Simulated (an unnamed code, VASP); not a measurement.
# Hf7S in VASP and in the unnamed code

```
Hf S
1.0
     5.54714    0.00000    0.00000
     0.00000    5.54714    0.00000
     0.00000    0.00000    5.54714
Hf S
7 1
Direct
  0.75428 0.50000 0.00000
  0.24572 0.50000 0.00000
  0.00000 0.75428 0.50000
  0.00000 0.24572 0.50000
  0.50000 0.00000 0.75428
  0.50000 0.00000 0.24572
  0.00000 0.00000 0.00000
  0.50000 0.50000 0.50000
```

Alike in both runs: functional PBE; k mesh 6 × 6 × 6; occupations gaussian, width 0.1 eV; no spin polarisation.

The unnamed code relaxed the structure, and its values are those at the end. VASP's run is a single point on that final structure, the one shown.

|  | VASP | unnamed code |
| --- | --- | --- |
| version | VASP 6.6.1 | unnamed code |
| potentials or method | VASP PAW PBE potentials, release 64 (Hf_pv, S) | scalar-relativistic, plane waves, PAW |
| plane-wave cutoff (eV) | 520 | 420 |
| valence electrons in the cell | 76 | 188 |

```tsv
	VASP	unnamed code	unnamed code less VASP
gap on the k mesh at the Fermi level (eV)	none	none	-
pressure (GPa)	-0.5	0.0	+0.47
rms of the force components (eV/Å)	0.016	0.000	-0.0155
```

A gap of «none» marks a metal or a gap that the smearing closes. With one functional, cell and mesh, what is left measures potentials, basis and numerics. VASP's potentials hold 76 valence electrons a cell and the unnamed code's 188, so a difference there can come from the potentials and not from the codes.

Neither program's run includes spin-orbit coupling.

Run times:

|  | VASP | unnamed code |
| --- | --- | --- |
| wall time | not given | 78 s |
| run on | 1 core | 1 thread |
| processor | Intel Xeon Platinum 8488C (Sapphire Rapids) | Intel Xeon 6975P-C (Granite Rapids) |
| launch command | `mpirun -np 1 vasp_std > vasp.out` | `dft run input.yaml --threads 1 --pin off --max-ram 2560MiB --backend cpu --events-out ev --progress --plain --runs-dir out` |

Each time is that of a single run on a host shared with other jobs, which can slow it. The unnamed code's time covers its whole relaxation, of 4 steps. The unnamed code was a development build.
